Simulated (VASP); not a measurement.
# YCu2S2 (P-3m1) in VASP: notebook

YCu2S2 is run at these levels: PBE; tasks: single point.

Program: VASP 6.6.1. These are calculated values, not measurements. Logs are shortened: lines on timing, memory, paths and dates and some standing lists are left out, and cuts for length are marked.

## (1) The cell of the first run

It takes space group P-3m1 (No. 164, trigonal). The conventional cell has a = 3.927 Å, b = 3.927 Å, c = 6.414 Å, α = 90.00°, β = 90.00°, γ = 120.00°. Within 3.7 Å of Y (site symmetry -3m) lie 6 S at 2.84 Å and 6 Cu at 3.15 Å. Within 3.2 Å of Cu (site symmetry 3m) lie 4 S at 2.32 to 2.51 Å and 3 Cu at 3.04 Å and 3 Y at 3.15 Å. S (site symmetry 3m) has 4 Cu at 2.32 to 2.51 Å and 3 Y at 2.84 Å within 3.1 Å.

## (2) Single point, PBE

INCAR

```
SYSTEM = YCu2S2
  ALGO = Normal
  EDIFF = 1E-6
  ENCUT = 600
  GGA = PE
  GGA_COMPAT = .False.
  ISIF = 2
  ISMEAR = 1
  LASPH = .True.
  LCHARG = .True.
  LELF = .True.
  LREAL = .False.
  LVHAR = .True.
  LWAVE = .False.
  NBANDS = 30
  NELM = 120
  PREC = Accurate
  SIGMA = 0.1
```

KPOINTS

```
k-points
0
Gamma
  7 7 4
  0 0 0
```

POSCAR

```
YCu2S2
1.0
    3.9274000000      0.0000000000      0.0000000000
   -1.9637000000      3.4012300000      0.0000000000
    0.0000000000      0.0000000000      6.4141100000
Y Cu S
1 2 2
Direct
    0.0000000000      0.0000000000      0.0000000000
    0.6666666667      0.3333333333      0.6583600000
    0.3333333333      0.6666666667      0.3416400000
    0.6666666667      0.3333333333      0.2673900000
    0.3333333333      0.6666666667      0.7326100000
```

Potentials or basis: VASP PAW PBE potentials, release 64 (Y_sv, Cu, S).

Run with:

```bash
$ cat potpaw_PBE.64/Y_sv/POTCAR potpaw_PBE.64/Cu/POTCAR potpaw_PBE.64/S/POTCAR > POTCAR
$ mpirun -np 1 vasp_std > vasp.out
```

OUTCAR:

```text
SYSTEM = YCu2S2
   EDIFF = 1E-6
   ENCUT = 600
   GGA = PE
   ISIF = 2
   ISMEAR = 1
   LASPH = .True.
   LREAL = .False.
   NELM = 120
   PREC = Accurate

 ion  position               nearest neighbor table
   1  0.000  0.000  0.000-   4 2.84   5 2.84   4 2.84   5 2.84   4 2.84   5 2.84   2 3.15   3 3.15
                             3 3.15   2 3.15   2 3.15   3 3.15
   2  0.667  0.333  0.658-   5 2.32   5 2.32   5 2.32   4 2.51   1 3.15   1 3.15   1 3.15
   3  0.333  0.667  0.342-   4 2.32   4 2.32   4 2.32   5 2.51   1 3.15   1 3.15   1 3.15
   4  0.667  0.333  0.267-   3 2.32   3 2.32   3 2.32   2 2.51   1 2.84   1 2.84   1 2.84
   5  0.333  0.667  0.733-   2 2.32   2 2.32   2 2.32   3 2.51   1 2.84   1 2.84   1 2.84

  LATTYP: Found a hexagonal cell.
 ALAT       =     3.9274000000
 C/A-ratio  =     1.6331695269

  Lattice vectors:

 A1 = (   3.9274000000,   0.0000000000,   0.0000000000)
 A2 = (  -1.9637000000,   3.4012300000,   0.0000000000)
 A3 = (   0.0000000000,   0.0000000000,   6.4141100000)

Analysis of symmetry for initial positions (statically):
=====================================================================
 Subroutine PRICEL returns:
 Original cell was already a primitive cell.

 Routine SETGRP: Setting up the symmetry group for a
 hexagonal supercell.

 Subroutine GETGRP returns: Found 12 space group operations
 (whereof 12 operations were pure point group operations)
 out of a pool of 24 trial point group operations.

The static configuration has the point symmetry D_3d.

Analysis of symmetry for dynamics (positions and initial velocities):
=====================================================================
 Subroutine PRICEL returns:
 Original cell was already a primitive cell.

 Routine SETGRP: Setting up the symmetry group for a
 hexagonal supercell.

 Subroutine GETGRP returns: Found 12 space group operations
 (whereof 12 operations were pure point group operations)
 out of a pool of 24 trial point group operations.

The dynamic configuration has the point symmetry D_3d.

 Subroutine INISYM returns: Found 12 space group operations
 (whereof 12 operations are pure point group operations),
 and found     1 'primitive' translations

----------------------------------------------------------------------------------------

                                     Primitive cell

  volume of cell :      85.6796

  direct lattice vectors                    reciprocal lattice vectors
     3.927400000  0.000000000  0.000000000     0.254621378  0.147005642  0.000000000
    -1.963700000  3.401230000  0.000000000     0.000000000  0.294011284  0.000000000
     0.000000000  0.000000000  6.414110000     0.000000000  0.000000000  0.155906275

  length of vectors
     3.927400000  3.927401584  6.414110000     0.294011403  0.294011284  0.155906275

  position of ions in fractional coordinates (direct lattice)
     0.000000000  0.000000000  0.000000000
     0.666666667  0.333333333  0.658360000
     0.333333333  0.666666667  0.341640000
     0.666666667  0.333333333  0.267390000
     0.333333333  0.666666667  0.732610000

  ion indices of the primitive-cell ions
   primitive index   ion index
                 1           1
                 2           2
                 3           3
                 4           4
                 5           5

----------------------------------------------------------------------------------------

 KPOINTS: k-points

Automatic generation of k-mesh.
 Grid dimensions read from file:
 generate k-points for:    7    7    4

 Generating k-lattice:

  Cartesian coordinates                     Fractional coordinates (reciprocal lattice)
     0.036374483  0.021000806  0.000000000     0.142857143  0.000000000  0.000000000
     0.000000000  0.042001612  0.000000000     0.000000000  0.142857143  0.000000000
     0.000000000  0.000000000  0.038976569     0.000000000  0.000000000  0.250000000

  Length of vectors
     0.042001629  0.042001612  0.038976569

  Shift w.r.t. Gamma in fractional coordinates (k-lattice)
     0.000000000  0.000000000  0.000000000

 Subroutine IBZKPT returns following result:
 ===========================================

 Found     28 irreducible k-points:

 Following reciprocal coordinates:
            Coordinates               Weight
  0.000000  0.000000  0.000000      1.000000
  0.142857  0.000000  0.000000      6.000000
  0.285714  0.000000  0.000000      6.000000
  0.428571  0.000000  0.000000      6.000000
  0.142857  0.142857  0.000000      6.000000
  0.285714  0.142857  0.000000     12.000000
[... 16 lines left out ...]
  0.285714  0.000000  0.500000      6.000000
  0.428571  0.000000  0.500000      6.000000
 [... further k-points ...]
   k-points           NKPTS =     28   k-points in BZ     NKDIM =     28   number of bands    NBANDS=     30
   number of dos      NEDOS =    301   number of ions     NIONS =      5
   total plane-waves  NPLWV =  55296
   dimension x,y,z NGX =    32 NGY =   32 NGZ =   54
   dimension x,y,z NGXF=    64 NGYF=   64 NGZF=  108
   ions per type =               1   2   2
   NGX,Y,Z   is equivalent  to a cutoff of  13.55, 13.55, 14.00 a.u.
   NGXF,Y,Z  is equivalent  to a cutoff of  27.09, 27.09, 27.99 a.u.
 SYSTEM =  YCu2S2
   PREC   = accura    normal or accurate (medium, high low for compatibility)
   ISTART =      0    job   : 0-new  1-cont  2-samecut
   ICHARG =      2    charge: 1-file 2-atom 10-const
   ISPIN  =      1    spin polarized calculation?
   LNONCOLLINEAR =      F non collinear calculations
   LSORBIT =      F    spin-orbit coupling
   LASPH  =      T    aspherical Exc in radial PAW
   ENCUT  =  600.0 eV  44.10 Ry    6.64 a.u.   7.84  7.84 12.81*2*pi/ulx,y,z
   NELM   =    120;   NELMIN=  2; NELMDL= -5     # of ELM steps
   EDIFF  = 0.1E-05   stopping-criterion for ELM
   LREAL  =      F    real-space projection
   EDIFFG = 0.1E-04   stopping-criterion for IOM
   NSW    =      0    number of steps for IOM
   IBRION =     -1    ionic relax: 0-MD 1-quasi-New 2-CG
   NFREE  =      0    steps in history (QN), initial steepest desc. (CG)
   ISIF   =      2    stress and relaxation
   ISYM   =      2    0-nonsym 1-usesym 2-fastsym
   POTIM  = 0.5000    time-step for ionic-motion
   TEBEG  =    0.0;   TEEND  =   0.0 temperature during run
   PSTRESS=    0.0 pullay stress
   NELECT =      45.0000    total number of electrons
   NUPDOWN=      -1.0000    fix difference up-down
   EMIN   =  10.00;   EMAX   =-10.00  energy-range for DOS
   EFERMI =   0.00;   METHOD = LEGACY
   ISMEAR =     1;   SIGMA  =   0.10  broadening in eV -4-tet -1-fermi 0-gaus
   EFERMI_NEDOS =   21; number of points for ismear=-14 and -15
   IALGO  =     38    algorithm
   IMIX   =      4    mixing-type and parameters
     AMIX     =   0.40;   BMIX     =  1.00
     AMIX_MAG =   1.60;   BMIX_MAG =  1.00
  volume/ion in A,a.u.               =      17.14       115.64
  Fermi-wavevector in a.u.,A,eV,Ry     =   1.320849  2.496043 23.737295  1.744642
  Thomas-Fermi vector in A             =   2.450645
   LORBIT       =      0    0 simple, 1 ext, 2 COOP (PROOUT), +10 PAW based schemes
   GGA     = PE    functional components
   LHFCALC =     F    Hartree Fock is set to
   AEXX    =    0.0000 exact exchange contribution
   IVDW    =     0    specifies the selected vdW correction
   LEPSILON=     F    determine dielectric tensor
   LRPA    =     F    only Hartree local field effects (RPA)
 non-spin polarized calculation
 Methfessel and Paxton  Order N= 1 SIGMA  =   0.10
  energy-cutoff  :      600.00
  volume of cell :       85.68
 maximum number of plane-waves:      2882
 NGX is ok and might be reduce to    32

 number of electron      45.0000006 magnetization

 Free energy of the ion-electron system (eV)
  ---------------------------------------------------
  ext. energy  EPLUGINS =         0.00000000
  ---------------------------------------------------
  free energy    TOTEN  =       -26.22060705 eV

  energy without entropy =      -26.21940341  energy(sigma->0) =      -26.22020584

 E-fermi :   7.4655     XC(G=0): -10.8581

 val. band max:        7.4577069895   @ k =   0.1429   0.0000   0.5000
 cond. band min:       7.5380677147   @ k =   0.1429   0.0000   0.0000
 fundamental gap:      0.0803607252
 Fermi energy:         7.4654859849

 k-point     1 :       0.0000    0.0000    0.0000
  band No.  band energies     occupation
      1     -36.2119      2.00000
      2     -16.3535      2.00000
      3     -16.1578      2.00000
      4     -16.1578      2.00000
      5      -8.3393      2.00000
      6      -7.3058      2.00000
[... 22 lines left out ...]
     29       9.2981     -0.00000
     30      11.5609      0.00000

 k-point     2 :       0.1429    0.0000    0.0000
  band No.  band energies     occupation
      1     -36.2090      2.00000
      2     -16.3394      2.00000
      3     -16.2070      2.00000
      4     -16.1678      2.00000
      5      -8.1897      2.00000
      6      -7.2957      2.00000
[... 22 lines left out ...]
     29       9.6815      0.00000
     30      11.6227      0.00000

 k-point     3 :       0.2857    0.0000    0.0000
  band No.  band energies     occupation
      1     -36.2025      2.00000
      2     -16.3195      2.00000
      3     -16.3026      2.00000
      4     -16.1902      2.00000
      5      -7.8236      2.00000
      6      -7.2782      2.00000
[... 22 lines left out ...]
     29      11.0510      0.00000
     30      11.2605      0.00000

 k-point     4 :       0.4286    0.0000    0.0000
  band No.  band energies     occupation
      1     -36.1972      2.00000
      2     -16.3991      2.00000
      3     -16.2806      2.00000
      4     -16.2080      2.00000
      5      -7.4634      2.00000
      6      -7.2974      2.00000
[... 616 lines left out ...]
     29       9.9284      0.00000
     30      11.1160      0.00000

 k-point    23 :       0.2857    0.0000    0.5000
  band No.  band energies     occupation
      1     -36.2025      2.00000
      2     -16.3195      2.00000
      3     -16.3033      2.00000
      4     -16.1902      2.00000
      5      -7.7016      2.00000
      6      -7.4038      2.00000
[... 22 lines left out ...]
     29       9.9937      0.00000
     30      12.2033      0.00000

 k-point    24 :       0.4286    0.0000    0.5000
  band No.  band energies     occupation
      1     -36.1972      2.00000
      2     -16.3984      2.00000
      3     -16.2812      2.00000
      4     -16.2080      2.00000
      5      -7.5716      2.00000
      6      -7.1701      2.00000
[... 22 lines left out ...]
     29      10.5724      0.00000
     30      12.0732      0.00000

 [... further k-points ...]
[... 5 lines left out ...]
  --------------------------------------------------------------------------------------
  -------------------------------------------------------------------------------------
  Total        0.1269998      0.1269999      0.2471105      0.0000000      0.0000000      0.0000000
  in kB        2.3748495      2.3748521      4.6208746      0.0000000      0.0000000      0.0000000
  external PRESSURE =       3.1235254 kB  Pullay stress =       0.0000000 kB

 VOLUME and BASIS-vectors are now :
 -----------------------------------------------------------------------------
  energy-cutoff  :      600.00
  volume of cell :       85.68
      direct lattice vectors                 reciprocal lattice vectors
     3.927400000  0.000000000  0.000000000     0.254621378  0.147005642  0.000000000
    -1.963700000  3.401230000  0.000000000     0.000000000  0.294011284  0.000000000
     0.000000000  0.000000000  6.414110000     0.000000000  0.000000000  0.155906275

 POSITION                                       TOTAL-FORCE (eV/Angst)
 -----------------------------------------------------------------------------------
      0.00000      0.00000      0.00000        -0.000000     -0.000000      0.000000
      1.96370      1.13374      4.22279         0.000000      0.000000      0.083167
     -0.00000      2.26749      2.19132        -0.000000     -0.000000     -0.083167
      1.96370      1.13374      1.71507        -0.000000     -0.000000     -0.023987
     -0.00000      2.26749      4.69904        -0.000000      0.000000      0.023987
 -----------------------------------------------------------------------------------
    total drift:                                0.000000      0.000000      0.000000

  FREE ENERGIE OF THE ION-ELECTRON SYSTEM (eV)
  ---------------------------------------------------
  free  energy   TOTEN  =       -26.2206070548 eV

  energy  without entropy=      -26.2194034052  energy(sigma->0) =      -26.22020584
```

Wall time 2.8 min (1 thread of Intel Xeon 8481C, shared host); peak memory 0.29 GiB.

What came out:

* Free energy: -26.2206 eV
* Pressure: 0.3 GPa
* Largest force: 0.083 eV/Å
* Band gap on the k mesh: zero (an odd number of electrons rules out a gap without spin polarisation)

Forces on the atoms (eV/Å):
```
Y    0.000  0.000  0.000
Cu   0.000  0.000  0.083
Cu   0.000  0.000 -0.083
S    0.000  0.000 -0.024
S    0.000  0.000  0.024
```

Levels at points of the mesh, in eV from the Fermi level:
```tsv
k point	band 20	band 21	band 22	band 23	band 24	band 25	band 26	band 27
(0.00, 0.00, 0.00)	-1.84	-1.43	-1.43	-0.44	0.23	0.37	0.72	0.72
(0.00, 0.00, 0.50)	-2.13	-1.77	-1.77	-0.37	0.72	0.77	0.77	1.68
```

With open d or f shells a metallic result of PBE can be an artefact of self-interaction; +U or a hybrid may open a gap.

## (3) Single point, PBE

INCAR

```
ALGO     = Normal         # electronic algorithm
EDIFF    = 1E-6           # SCF threshold, eV
ENCUT    = 600            # plane-wave cutoff, eV
GGA      = PE             # functional
GGA_COMPAT= F            
ISIF     = 2              # what is computed and relaxed
ISMEAR   = 1              # smearing method
LASPH    = T              # aspherical terms in the spheres
LCHARG   = F              # write CHGCAR
LREAL    = F              # projectors in reciprocal space
LWAVE    = F              # write WAVECAR
NBANDS   = 30             # bands
NELM     = 120            # most SCF steps
PREC     = Accurate       # precision mode
SIGMA    = 0.1            # smearing width, eV
```

KPOINTS

```
k-points
0
Gamma
  7 7 4
```

POSCAR is that of step 2.

Potentials or basis: VASP PAW PBE potentials, release 64 (Y_sv, Cu, S).

Run with:

```bash
$ cat potpaw_PBE.64/Y_sv/POTCAR potpaw_PBE.64/Cu/POTCAR potpaw_PBE.64/S/POTCAR > POTCAR
$ mpirun -np 1 vasp_std > vasp.out
```

Run time: 2 min. Hardware: 1 thread of Intel Xeon 8481C, shared host; peak memory 0.29 GiB.

It converged, with:

* Free energy: -26.2206 eV
* Pressure: 0.3 GPa
* Largest force: 0.083 eV/Å
* Band gap on the k mesh: zero (an odd number of electrons rules out a gap without spin polarisation)

Forces in eV/Å, atoms in the order of the input:
```
Y    0.000  0.000  0.000
Cu   0.000  0.000  0.083
Cu   0.000  0.000 -0.083
S    0.000  0.000 -0.024
S    0.000  0.000  0.024
```

Stress tensor (GPa, compression positive):
```
0.24 0.00 0.00
0.00 0.24 0.00
0.00 0.00 0.46
```

Levels at points of the mesh, in eV from the Fermi level:
```tsv
k point	band 20	band 21	band 22	band 23	band 24	band 25	band 26	band 27
(0.00, 0.00, 0.00)	-1.84	-1.43	-1.43	-0.44	0.23	0.37	0.72	0.72
(0.00, 0.00, 0.50)	-2.13	-1.77	-1.77	-0.37	0.72	0.77	0.77	1.68
```

With open d or f shells a metallic result of PBE can be an artefact of self-interaction; +U or a hybrid may open a gap.

The gap in the log of VASP goes by the Fermi energy; the results here count the filled bands.